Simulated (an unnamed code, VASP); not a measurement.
# One calculation of CoSn3, two programs

```
CELL_PARAMETERS angstrom
4.49228 0.00000 0.00000
0.00000 4.49228 0.00000
0.00000 0.00000 4.49228
ATOMIC_POSITIONS crystal
Sn 0.00000 0.50000 0.50000
Sn 0.50000 0.00000 0.50000
Sn 0.50000 0.50000 0.00000
Co 0.00000 0.00000 0.00000
```

Alike in both runs: functional PBE; k mesh 10 × 10 × 10; occupations gaussian, width 0.1 eV; collinear spin.

The unnamed code relaxed the structure, and its values are those at the end. VASP's run is a single point on that final structure, the one shown.

|  | VASP | unnamed code |
| --- | --- | --- |
| version | VASP 6.6.1 | unnamed code |
| potentials or method | VASP PAW PBE potentials, release 64 (Sn_d, Co), cutoff 520 eV | scalar-relativistic, plane waves, PAW |
| valence electrons in the cell | 51 | 59 |

```tsv
	VASP	unnamed code	unnamed code less VASP
gap on the k mesh at the Fermi level (eV)	none	none	-
pressure (GPa)	-0.1	0.0	+0.08
net moment per atom (μB)	0.36	0.37	+0.002
size of the moment on the site where the two differ most (μB)	1.51	1.55	+0.042
```

Site moments also hang on the region over which each program counts them. A gap of «none» marks a metal or a gap that the smearing closes. VASP's potentials hold 51 valence electrons a cell and the unnamed code's 59, so a difference there can come from the potentials and not from the codes.

Run times:

- unnamed code: 91 s of wall time on 1 thread of an Intel Xeon Platinum 8375C (Ice Lake), started by `dft run input.yaml --threads 1 --pin off --max-ram 2560MiB --backend cpu --events-out ev --progress --plain --runs-dir out`.

Each time is that of a single run on a host shared with other jobs, which can slow it. The unnamed code's time covers its whole relaxation, of 4 steps. The unnamed code was a development build.
